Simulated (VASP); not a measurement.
# Si2Mo (I4/mmm) in VASP: a series of runs

Aim: see how the results for Si2Mo move with the level of theory and the settings. Levels: revPBE, PBE+D4. Tasks: relaxation of shape and atoms at fixed volume.

Everything below comes from runs of VASP 6.6.1. Logs are shortened: lines on timing, memory, paths and dates and some standing lists are left out, and cuts for length are marked.

## 1. The cell of the first run

It takes space group I4/mmm (No. 139, tetragonal). Conventional cell: a = 3.230 Å, b = 3.230 Å, c = 7.885 Å, α = 90.00°, β = 90.00°, γ = 90.00°. Within 3.4 Å of Si (site symmetry 4mm) lie 9 Si at 2.60 to 3.23 Å and 5 Mo at 2.63 to 2.64 Å. Within 3.5 Å of Mo (site symmetry 4/mmm) lie 10 Si at 2.63 to 2.64 Å and 4 Mo at 3.23 Å.

## 2. Relaxation of shape and atoms at fixed volume, revPBE (13.71 Å³/atom)

File INCAR:

```
SYSTEM = Si2Mo
ALGO = Normal
EDIFF = 1E-6
EDIFFG = -0.01
ENCUT = 600
GGA = RE
IBRION = 2
ISIF = 4
ISMEAR = 0
LASPH = .TRUE.
LCHARG = .FALSE.
LREAL = .FALSE.
LWAVE = .FALSE.
NELM = 80
NSW = 60
PREC = Accurate
SIGMA = 0.05
```

File KPOINTS:

```
k-points
0
G
  10 10 10
  0 0 0
```

File POSCAR:

```
Si2Mo
1.0
   -1.6149110682      1.6149110682      3.9425622949
    1.6149110682     -1.6149110682      3.9425622949
    1.6149110682      1.6149110682     -3.9425622949
Si Mo
2 1
Direct
    0.3353465593      0.3353465593      0.0000000000
    0.6646534407      0.6646534407      0.0000000000
    0.0000000000      0.0000000000      0.0000000000
```

Potentials or basis: VASP PAW PBE potentials, release 64 (Si, Mo_sv).

Command:

```bash
$ cat potpaw_PBE.64/Si/POTCAR potpaw_PBE.64/Mo_sv/POTCAR > POTCAR
$ mpirun -np 1 vasp_std > vasp.out
```

OUTCAR:

```text
SYSTEM = Si2Mo
   EDIFF = 1E-6
   EDIFFG = -0.01
   ENCUT = 600
   GGA = RE
   IBRION = 2
   ISIF = 4
   ISMEAR = 0
   LASPH = .TRUE.
   LREAL = .FALSE.
   NELM = 80
   NSW = 60
   PREC = Accurate

 ion  position               nearest neighbor table
   1  0.335  0.335  0.000-   2 2.60   3 2.63   3 2.63   3 2.63   3 2.63   3 2.64   2 2.65   2 2.65
                             2 2.65   2 2.65
   2  0.665  0.665  0.000-   1 2.60   3 2.63   3 2.63   3 2.63   3 2.63   3 2.64   1 2.65   1 2.65
                             1 2.65   1 2.65
   3  0.000  0.000  0.000-   1 2.63   2 2.63   2 2.63   2 2.63   2 2.63   1 2.63   1 2.63   1 2.63
                             1 2.64   2 2.64

  LATTYP: Found a body centered tetragonal cell.
 ALAT       =     3.2298221364
 C/A-ratio  =     2.4413494789

  Lattice vectors:

 A1 = (  -1.6149110682,   1.6149110682,   3.9425622949)
 A2 = (   1.6149110682,  -1.6149110682,   3.9425622949)
 A3 = (   1.6149110682,   1.6149110682,  -3.9425622949)

Analysis of symmetry for initial positions (statically):
=====================================================================
 Subroutine PRICEL returns:
 Original cell was already a primitive cell.

 Routine SETGRP: Setting up the symmetry group for a
 body centered tetragonal supercell.

 Subroutine GETGRP returns: Found 16 space group operations
 (whereof 16 operations were pure point group operations)
 out of a pool of 16 trial point group operations.

The static configuration has the point symmetry D_4h.

Analysis of symmetry for dynamics (positions and initial velocities):
=====================================================================
 Subroutine PRICEL returns:
 Original cell was already a primitive cell.

 Routine SETGRP: Setting up the symmetry group for a
 body centered tetragonal supercell.

 Subroutine GETGRP returns: Found 16 space group operations
 (whereof 16 operations were pure point group operations)
 out of a pool of 16 trial point group operations.

The dynamic configuration has the point symmetry D_4h.

 Subroutine INISYM returns: Found 16 space group operations
 (whereof 16 operations are pure point group operations),
 and found     1 'primitive' translations

----------------------------------------------------------------------------------------

                                     Primitive cell

  volume of cell :      41.1278

  direct lattice vectors                    reciprocal lattice vectors
    -1.614911068  1.614911068  3.942562295     0.000000000  0.309614572  0.126821078
     1.614911068 -1.614911068  3.942562295     0.309614572  0.000000000  0.126821078
     1.614911068  1.614911068 -3.942562295     0.309614572  0.309614572  0.000000000

  length of vectors
     4.556278412  4.556278412  4.556278412     0.334581484  0.334581484  0.437861128

  position of ions in fractional coordinates (direct lattice)
     0.335346559  0.335346559  0.000000000
     0.664653441  0.664653441  0.000000000
     0.000000000  0.000000000  0.000000000

  ion indices of the primitive-cell ions
   primitive index   ion index
                 1           1
                 2           2
                 3           3

----------------------------------------------------------------------------------------

 KPOINTS: k-points

Automatic generation of k-mesh.
 Grid dimensions read from file:
 generate k-points for:   10   10   10

 Generating k-lattice:

  Cartesian coordinates                     Fractional coordinates (reciprocal lattice)
     0.000000000  0.030961457  0.012682108     0.100000000  0.000000000  0.000000000
     0.030961457  0.000000000  0.012682108     0.000000000  0.100000000  0.000000000
     0.030961457  0.030961457  0.000000000     0.000000000  0.000000000  0.100000000

  Length of vectors
     0.033458148  0.033458148  0.043786113

  Shift w.r.t. Gamma in fractional coordinates (k-lattice)
     0.000000000  0.000000000  0.000000000

 Subroutine IBZKPT returns following result:
 ===========================================

 Found    102 irreducible k-points:

 Following reciprocal coordinates:
            Coordinates               Weight
  0.000000  0.000000  0.000000      1.000000
  0.100000 -0.000000  0.000000      8.000000
  0.200000 -0.000000  0.000000      8.000000
  0.300000  0.000000  0.000000      8.000000
  0.400000  0.000000  0.000000      8.000000
  0.500000 -0.000000  0.000000      4.000000
[... 16 lines left out ...]
  0.300000  0.300000  0.000000      8.000000
  0.400000  0.300000  0.000000     16.000000
 [... further k-points ...]
   k-points           NKPTS =    102   k-points in BZ     NKDIM =    102   number of bands    NBANDS=     15
   number of dos      NEDOS =    301   number of ions     NIONS =      3
   total plane-waves  NPLWV =  46656
   dimension x,y,z NGX =    36 NGY =   36 NGZ =   36
   dimension x,y,z NGXF=    72 NGYF=   72 NGZF=   72
   ions per type =               2   1
   NGX,Y,Z   is equivalent  to a cutoff of  13.14, 13.14, 13.14 a.u.
   NGXF,Y,Z  is equivalent  to a cutoff of  26.27, 26.27, 26.27 a.u.
 SYSTEM =  Si2Mo
   PREC   = accura    normal or accurate (medium, high low for compatibility)
   ISTART =      0    job   : 0-new  1-cont  2-samecut
   ICHARG =      2    charge: 1-file 2-atom 10-const
   ISPIN  =      1    spin polarized calculation?
   LNONCOLLINEAR =      F non collinear calculations
   LSORBIT =      F    spin-orbit coupling
   LASPH  =      T    aspherical Exc in radial PAW
   ENCUT  =  600.0 eV  44.10 Ry    6.64 a.u.   9.10  9.10  9.10*2*pi/ulx,y,z
   NELM   =     80;   NELMIN=  2; NELMDL= -5     # of ELM steps
   EDIFF  = 0.1E-05   stopping-criterion for ELM
   LREAL  =      F    real-space projection
   EDIFFG = -.1E-01   stopping-criterion for IOM
   NSW    =     60    number of steps for IOM
   IBRION =      2    ionic relax: 0-MD 1-quasi-New 2-CG
   NFREE  =      1    steps in history (QN), initial steepest desc. (CG)
   ISIF   =      4    stress and relaxation
   ISYM   =      2    0-nonsym 1-usesym 2-fastsym
   POTIM  = 0.5000    time-step for ionic-motion
   TEBEG  =    0.0;   TEEND  =   0.0 temperature during run
   PSTRESS=    0.0 pullay stress
   NELECT =      22.0000    total number of electrons
   NUPDOWN=      -1.0000    fix difference up-down
   EMIN   =  10.00;   EMAX   =-10.00  energy-range for DOS
   EFERMI =   0.00;   METHOD = LEGACY
   ISMEAR =     0;   SIGMA  =   0.05  broadening in eV -4-tet -1-fermi 0-gaus
   EFERMI_NEDOS =   21; number of points for ismear=-14 and -15
   IALGO  =     38    algorithm
   IMIX   =      4    mixing-type and parameters
     AMIX     =   0.40;   BMIX     =  1.00
     AMIX_MAG =   1.60;   BMIX_MAG =  1.00
  volume/ion in A,a.u.               =      13.71        92.51
  Fermi-wavevector in a.u.,A,eV,Ry     =   1.328935  2.511323 24.028824  1.766069
  Thomas-Fermi vector in A             =   2.458135
   LORBIT       =      0    0 simple, 1 ext, 2 COOP (PROOUT), +10 PAW based schemes
   GGA     = RE    functional components
   LHFCALC =     F    Hartree Fock is set to
   AEXX    =    0.0000 exact exchange contribution
   IVDW    =     0    specifies the selected vdW correction
   LEPSILON=     F    determine dielectric tensor
   LRPA    =     F    only Hartree local field effects (RPA)
 conjugate gradient relaxation of ions
 non-spin polarized calculation
 Gauss-broadening in eV      SIGMA  =   0.05
  energy-cutoff  :      600.00
  volume of cell :       41.13
 maximum number of plane-waves:      1396
   NGX = 19   NGY = 19   NGZ = 19

--------------------------------------- Ionic step        1  -------------------------------------------

 number of electron      22.0000000 magnetization

 Free energy of the ion-electron system (eV)
  ---------------------------------------------------
  ext. energy  EPLUGINS =         0.00000000
  ---------------------------------------------------
  free energy    TOTEN  =       -22.33510793 eV

  energy without entropy =      -22.33466310  energy(sigma->0) =      -22.33488551

------------------------ aborting loop because EDIFF is reached ----------------------------------------

  FORCE on cell =-STRESS in cart. coord.  units (eV):
  Direction    XX          YY          ZZ          XY          YZ          ZX
  --------------------------------------------------------------------------------------
  -------------------------------------------------------------------------------------
  Total       -0.0714561     -0.0714561      0.0661702      0.0000000     -0.0000000      0.0000000
  in kB       -2.7836470     -2.7836470      2.5777280      0.0000000     -0.0000000      0.0000000
  external PRESSURE =      -0.9965220 kB  Pullay stress =       0.0000000 kB
[... 59 lines left out ...]
  energy  without entropy=      -22.3347138791  energy(sigma->0) =      -22.33493867

--------------------------------------- Ionic step        3  -------------------------------------------

 number of electron      22.0000000 magnetization

 Free energy of the ion-electron system (eV)
  ---------------------------------------------------
  ext. energy  EPLUGINS =         0.00000000
  ---------------------------------------------------
  free energy    TOTEN  =       -22.33518303 eV

  energy without entropy =      -22.33473436  energy(sigma->0) =      -22.33495870

 E-fermi :  11.9065     XC(G=0): -12.3004

 val. band max:       11.8782149517   @ k =  -0.2000  -0.3000   0.2000
 cond. band min:      12.0347378982   @ k =  -0.4000   0.4000   0.4000
 fundamental gap:      0.1565229465
 Fermi energy:        11.9064517530

 k-point     1 :       0.0000    0.0000    0.0000
  band No.  band energies     occupation
      1     -48.7588      2.00000
      2     -22.8951      2.00000
      3     -22.8328      2.00000
      4     -22.8328      2.00000
      5      -1.2555      2.00000
      6       5.7354      2.00000
      7       8.5873      2.00000
      8       9.0510      2.00000
      9       9.4312      2.00000
     10       9.4312      2.00000
     11      12.3355      0.00000
     12      15.0279      0.00000
     13      15.2289      0.00000
     14      15.4209      0.00000
     15      15.4209      0.00000
[... 397 lines left out ...]
 k-point    24 :       0.4000    0.3000    0.0000
  band No.  band energies     occupation
      1     -48.7337      2.00000
      2     -23.0208      2.00000
      3     -22.9577      2.00000
      4     -22.8644      2.00000
      5       2.7308      2.00000
      6       3.8007      2.00000
      7       6.3753      2.00000
      8       8.1868      2.00000
      9       9.0479      2.00000
     10       9.7872      2.00000
     11      10.1162      2.00000
     12      12.5188      0.00000
     13      13.4642      0.00000
     14      15.2212      0.00000
     15      16.8103      0.00000

 [... further k-points ...]

------------------------ aborting loop because EDIFF is reached ----------------------------------------

  FORCE on cell =-STRESS in cart. coord.  units (eV):
  Direction    XX          YY          ZZ          XY          YZ          ZX
  --------------------------------------------------------------------------------------
  -------------------------------------------------------------------------------------
  Total       -0.0328240     -0.0328240     -0.0410953      0.0000000      0.0000000      0.0000000
  in kB       -1.2786934     -1.2786934     -1.6009091      0.0000000      0.0000000      0.0000000
  external PRESSURE =      -1.3860986 kB  Pullay stress =       0.0000000 kB
[... 18 lines left out ...]
  FREE ENERGIE OF THE ION-ELECTRON SYSTEM (eV)
  ---------------------------------------------------
  free  energy   TOTEN  =       -22.3351830297 eV

  energy  without entropy=      -22.3347343628  energy(sigma->0) =      -22.33495870

 reached required accuracy - stopping structural energy minimisation
```

It took 83 s on 1 thread of Intel Xeon Platinum 8488C (Sapphire Rapids), shared host; peak memory 0.25 GiB.

What came out:

```
Free energy                  : -22.3352 eV
Energy gained by relaxing    : 0.0 meV/atom
Ionic steps                  : 3
Pressure after relaxing      : -0.1 GPa
Largest force after relaxing : 0.005 eV/Å
Band gap on the k mesh       : zero (bands 11 and 12 overlap by 0.92 eV)
```

Forces on the atoms (eV/Å):
```
Si   0.000  0.000 -0.005
Si   0.000  0.000  0.005
Mo   0.000  0.000  0.000
```

Final structure:
```yaml
crystal:
  lattice:
    - [-1.61411, 1.61411, 3.94649]
    - [1.61411, -1.61411, 3.94649]
    - [1.61411, 1.61411, -3.94649]
  atoms:
    - { symbol: Si, position: [0.33528, 0.33528, 0.00000] }
    - { symbol: Si, position: [0.66472, 0.66472, 0.00000] }
    - { symbol: Mo, position: [0.00000, 0.00000, 0.00000] }
```

Caveat: the PAW data sets were made with another functional, which shifts forces and pressure a little.

(Part 1 of 3 ends here.)

The gap in the log of VASP goes by the Fermi energy; the results here count the filled bands.